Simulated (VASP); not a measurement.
# Ga (I-43d) in VASP: notebook, part 2 of 2

VASP 6.6.1. Earlier steps stand in the parts before.

**4. Single point, PBE (20.85 Å³/atom)**

This run uses another cell than the first one, of 20.85 Å³/atom.

INCAR

```
  PREC = Accurate
  ENCUT = 520
  EDIFF = 1E-6
  ISMEAR = 0
  SIGMA = 0.1
  LREAL = F
  LASPH = T
  NELM = 80
  ALGO = Fast
  ISIF = 2
  LWAVE = F
  LCHARG = T
  GGA = PE
  LELF = T
  LVHAR = T
  NBANDS = 48
```

KPOINTS

```
Automatic mesh
0
Gamma
  8 8 8
```

POSCAR

```
Ga
1.0
   -3.1506237056      3.1506237056      3.1506237056
    3.1506237056     -3.1506237056      3.1506237056
    3.1506237056      3.1506237056     -3.1506237056
Ga
6
Direct
    0.2500000000      0.1250000000      0.8750000000
    0.1250000000      0.8750000000      0.2500000000
    0.7500000000      0.3750000000      0.6250000000
    0.8750000000      0.2500000000      0.1250000000
    0.6250000000      0.7500000000      0.3750000000
    0.3750000000      0.6250000000      0.7500000000
```

Potentials or basis: VASP PAW PBE potentials, release 64 (Ga_d).

Command:

```
> cat potpaw_PBE.64/Ga_d/POTCAR > POTCAR
> mpirun -np 1 vasp_std > vasp.out
```

OUTCAR:

```text
PREC = Accurate
   ENCUT = 520
   EDIFF = 1E-6
   ISMEAR = 0
   LREAL = F
   LASPH = T
   NELM = 80
   ISIF = 2
   GGA = PE

 ion  position               nearest neighbor table
   1  0.250  0.125  0.875-
   2  0.125  0.875  0.250-
   3  0.750  0.375  0.625-
   4  0.875  0.250  0.125-
   5  0.625  0.750  0.375-
   6  0.375  0.625  0.750-

  LATTYP: Found a body centered cubic cell.
 ALAT       =     6.3012474112

  Lattice vectors:

 A1 = (  -3.1506237056,   3.1506237056,   3.1506237056)
 A2 = (   3.1506237056,  -3.1506237056,   3.1506237056)
 A3 = (   3.1506237056,   3.1506237056,  -3.1506237056)

Analysis of symmetry for initial positions (statically):
=====================================================================
 Subroutine PRICEL returns:
 Original cell was already a primitive cell.

 Routine SETGRP: Setting up the symmetry group for a
 body centered cubic supercell.

 Subroutine GETGRP returns: Found 24 space group operations
 (whereof  3 operations were pure point group operations)
 out of a pool of 48 trial point group operations.

The static configuration has the point symmetry C_3 .
 The point group associated with its full space group is T_d .

Analysis of symmetry for dynamics (positions and initial velocities):
=====================================================================
 Subroutine PRICEL returns:
 Original cell was already a primitive cell.

 Routine SETGRP: Setting up the symmetry group for a
 body centered cubic supercell.

 Subroutine GETGRP returns: Found 24 space group operations
 (whereof  3 operations were pure point group operations)
 out of a pool of 48 trial point group operations.

The dynamic configuration has the point symmetry C_3 .
 The point group associated with its full space group is T_d .

 Subroutine INISYM returns: Found 24 space group operations
 (whereof  3 operations are pure point group operations),
 and found     1 'primitive' translations

----------------------------------------------------------------------------------------

                                     Primitive cell

  volume of cell :     125.0978

  direct lattice vectors                    reciprocal lattice vectors
    -3.150623706  3.150623706  3.150623706     0.000000000  0.158698736  0.158698736
     3.150623706 -3.150623706  3.150623706     0.158698736  0.000000000  0.158698736
     3.150623706  3.150623706 -3.150623706     0.158698736  0.158698736  0.000000000

  length of vectors
     5.457040334  5.457040334  5.457040334     0.224433905  0.224433905  0.224433905

  position of ions in fractional coordinates (direct lattice)
     0.250000000  0.125000000  0.875000000
     0.125000000  0.875000000  0.250000000
     0.750000000  0.375000000  0.625000000
     0.875000000  0.250000000  0.125000000
     0.625000000  0.750000000  0.375000000
     0.375000000  0.625000000  0.750000000

  ion indices of the primitive-cell ions
   primitive index   ion index
                 1           1
                 2           2
                 3           3
                 4           4
                 5           5
                 6           6

[... 28 lines left out ...]
  0.000000  0.000000  0.000000      1.000000
  0.125000  0.000000  0.000000     12.000000
  0.250000  0.000000  0.000000     12.000000
  0.375000  0.000000  0.000000     12.000000
  0.500000  0.000000  0.000000      6.000000
  0.125000  0.125000  0.000000     24.000000
[... 16 lines left out ...]
 -0.250000  0.250000  0.250000      6.000000
 -0.375000  0.375000  0.250000     24.000000
 [... further k-points ...]
   k-points           NKPTS =     29   k-points in BZ     NKDIM =     29   number of bands    NBANDS=     48
   number of dos      NEDOS =    301   number of ions     NIONS =      6
   total plane-waves  NPLWV =  74088
   dimension x,y,z NGX =    42 NGY =   42 NGZ =   42
   dimension x,y,z NGXF=    84 NGYF=   84 NGZF=   84
   ions per type =               6
   NGX,Y,Z   is equivalent  to a cutoff of  12.80, 12.80, 12.80 a.u.
   NGXF,Y,Z  is equivalent  to a cutoff of  25.59, 25.59, 25.59 a.u.
 SYSTEM =  unknown system
   PREC   = accura    normal or accurate (medium, high low for compatibility)
   ISTART =      0    job   : 0-new  1-cont  2-samecut
   ICHARG =      2    charge: 1-file 2-atom 10-const
   ISPIN  =      1    spin polarized calculation?
   LNONCOLLINEAR =      F non collinear calculations
   LSORBIT =      F    spin-orbit coupling
   LASPH  =      T    aspherical Exc in radial PAW
   ENCUT  =  520.0 eV  38.22 Ry    6.18 a.u.  10.15 10.15 10.15*2*pi/ulx,y,z
   NELM   =     80;   NELMIN=  2; NELMDL= -5     # of ELM steps
   EDIFF  = 0.1E-05   stopping-criterion for ELM
   LREAL  =      F    real-space projection
   EDIFFG = 0.1E-04   stopping-criterion for IOM
   NSW    =      0    number of steps for IOM
   IBRION =     -1    ionic relax: 0-MD 1-quasi-New 2-CG
   NFREE  =      0    steps in history (QN), initial steepest desc. (CG)
   ISIF   =      2    stress and relaxation
   ISYM   =      2    0-nonsym 1-usesym 2-fastsym
   POTIM  = 0.5000    time-step for ionic-motion
   TEBEG  =    0.0;   TEEND  =   0.0 temperature during run
   PSTRESS=    0.0 pullay stress
   NELECT =      78.0000    total number of electrons
   NUPDOWN=      -1.0000    fix difference up-down
   EMIN   =  10.00;   EMAX   =-10.00  energy-range for DOS
   EFERMI =   0.00;   METHOD = LEGACY
   ISMEAR =     0;   SIGMA  =   0.10  broadening in eV -4-tet -1-fermi 0-gaus
   EFERMI_NEDOS =   21; number of points for ismear=-14 and -15
   IALGO  =     68    algorithm
   IMIX   =      4    mixing-type and parameters
     AMIX     =   0.40;   BMIX     =  1.00
     AMIX_MAG =   1.60;   BMIX_MAG =  1.00
  volume/ion in A,a.u.               =      20.85       140.70
  Fermi-wavevector in a.u.,A,eV,Ry     =   1.398588  2.642948 26.613658  1.956049
  Thomas-Fermi vector in A             =   2.521731
   LORBIT       =      0    0 simple, 1 ext, 2 COOP (PROOUT), +10 PAW based schemes
   GGA     = PE    functional components
   LHFCALC =     F    Hartree Fock is set to
   AEXX    =    0.0000 exact exchange contribution
   IVDW    =     0    specifies the selected vdW correction
   LEPSILON=     F    determine dielectric tensor
   LRPA    =     F    only Hartree local field effects (RPA)
 non-spin polarized calculation
 RMM-DIIS sequential band-by-band and
 Gauss-broadening in eV      SIGMA  =   0.10
  energy-cutoff  :      520.00
  volume of cell :      125.10
 maximum number of plane-waves:      3408
 NGX is ok and might be reduce to    42
   NGX = 21   NGY = 21   NGZ = 21

 number of electron      77.9999993 magnetization

 Free energy of the ion-electron system (eV)
  ---------------------------------------------------
  ext. energy  EPLUGINS =         0.00000000
  ---------------------------------------------------
  free energy    TOTEN  =       -17.14511037 eV

  energy without entropy =      -17.13067865  energy(sigma->0) =      -17.13789451

 E-fermi :   4.5944     XC(G=0): -10.5117

 val. band max:        4.5941601653   @ k =  -0.1250   0.1250   0.1250
 cond. band min:       4.6523618328   @ k =  -0.3750   0.3750   0.2500
 fundamental gap:      0.0582016675
 Fermi energy:         4.5944164335

 k-point     1 :       0.0000    0.0000    0.0000
  band No.  band energies     occupation
      1     -10.2850      2.00000
      2     -10.2620      2.00000
      3     -10.2620      2.00000
      4     -10.2406      2.00000
      5     -10.2406      2.00000
      6     -10.2406      2.00000
[... 1213 lines left out ...]
     47       9.7719      0.00000
     48       9.9935      0.00000

 [... further k-points ...]

------------------------ aborting loop because EDIFF is reached ----------------------------------------

  FORCE on cell =-STRESS in cart. coord.  units (eV):
  Direction    XX          YY          ZZ          XY          YZ          ZX
  --------------------------------------------------------------------------------------
  -------------------------------------------------------------------------------------
  Total       -2.8443874     -2.8443874     -2.8443874     -0.0000000     -0.0000000      0.0000000
  in kB      -36.4292079    -36.4292079    -36.4292079     -0.0000000     -0.0000000      0.0000000
  external PRESSURE =     -36.4292079 kB  Pullay stress =       0.0000000 kB

 VOLUME and BASIS-vectors are now :
 -----------------------------------------------------------------------------
  energy-cutoff  :      520.00
  volume of cell :      125.10
      direct lattice vectors                 reciprocal lattice vectors
    -3.150623706  3.150623706  3.150623706     0.000000000  0.158698736  0.158698736
     3.150623706 -3.150623706  3.150623706     0.158698736  0.000000000  0.158698736
     3.150623706  3.150623706 -3.150623706     0.158698736  0.158698736  0.000000000

 POSITION                                       TOTAL-FORCE (eV/Angst)
 -----------------------------------------------------------------------------------
      2.36297      3.15062     -1.57531         0.000000      0.000000     -0.000000
      3.15062     -1.57531      2.36297         0.000000     -0.000000     -0.000000
      0.78766      3.15062      1.57531         0.000000      0.000000      0.000000
     -1.57531      2.36297      3.15062        -0.000000     -0.000000      0.000000
      1.57531      0.78766      3.15062         0.000000      0.000000     -0.000000
      3.15062      1.57531      0.78766        -0.000000     -0.000000      0.000000
 -----------------------------------------------------------------------------------
    total drift:                                0.000000      0.000000      0.000001

  FREE ENERGIE OF THE ION-ELECTRON SYSTEM (eV)
  ---------------------------------------------------
  free  energy   TOTEN  =       -17.1451103685 eV

  energy  without entropy=      -17.1306786518  energy(sigma->0) =      -17.13789451
```

Wall time 2 min (1 thread of Intel Xeon 6975P-C (Granite Rapids), shared host); peak memory 0.31 GiB.

What came out:

| Quantity | Value |
| --- | --- |
| Free energy | -17.1451 eV |
| Pressure | -3.6 GPa |
| Band gap on the k mesh | zero (bands 39 and 40 overlap by 3.23 eV) |

Caveat: the cell stands under tension.

**5. Overview**

| cell | further INCAR settings | gap on the mesh (eV) | pressure (GPa) |
| --- | --- | --- | --- |
| a = 5.339 Å, angles 109.5°, 6 atoms | ALGO = Fast; EDIFF = 1e-06; NBANDS = 48 | none | -1.4 |
| a = 5.390 Å, angles 109.5°, 6 atoms | ALGO = Fast; EDIFF = 1e-07; NBANDS = 48 | none | -2.4 |
| a = 5.457 Å, angles 109.5°, 6 atoms | ALGO = Fast; EDIFF = 1e-06; NBANDS = 48 | none | -3.6 |

Alike in all rows: task single point; level PBE; potentials or basis VASP PAW PBE potentials, release 64 (Ga_d); no spin polarisation; k mesh 8 × 8 × 8; cutoff (eV) 520; smearing gaussian 0.1 eV.

Caveats: the cell stands under tension (at least some runs).

Absolute energies hang on the potentials; compare differences alone.

The gap in the log of VASP goes by the Fermi energy; the results here count the filled bands.